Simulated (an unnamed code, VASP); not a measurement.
Al in VASP and in the unnamed code

```
CELL_PARAMETERS angstrom
0.00000 1.99178 1.99178
1.99178 0.00000 1.99178
1.99178 1.99178 0.00000
ATOMIC_POSITIONS crystal
Al 0.00000 0.00000 0.00000
```

Alike in both runs: functional LDA; k mesh 18 × 18 × 18; occupations gaussian, width 0.1 eV; no spin polarisation.

The unnamed code relaxed the structure, and its values are those at the end. VASP's run is a single point on that final structure, the one shown.

```csv
,VASP,unnamed code
version,VASP 6.6.1,unnamed code
potentials or method,"VASP PAW LDA potentials, release 64 (Al), cutoff 500 eV","scalar-relativistic, plane waves, PAW"
valence electrons in the cell,3,3
```

|  | VASP | unnamed code | unnamed code less VASP |
| --- | --- | --- | --- |
| gap on the k mesh at the Fermi level (eV) | none | none | - |
| pressure (GPa) | 0.1 | 0.0 | -0.09 |

LDA's correlation is that of Perdew and Zunger in VASP and of Perdew and Wang (1992) in the unnamed code. A gap of «none» marks a metal or a gap that the smearing closes.

Run times:

|  | VASP | unnamed code |
| --- | --- | --- |
| wall time | not given | 2.2 s |
| run on | 1 core | 2 threads |
| processor | Intel Xeon 6975P-C (Granite Rapids) | AMD EPYC 7R13 (Zen 3) |
| launch command | `mpirun -np 1 vasp_std > vasp.out` | `dft run input.yaml --threads 2 --pin off --max-ram 22528MiB --backend cpu --events-out ev --progress --plain --runs-dir out` |

Each run was timed once on a host shared with other jobs, which can slow it. The unnamed code's time covers its whole relaxation, of 4 steps. The unnamed code was a development build. These times show the scale of the cost.
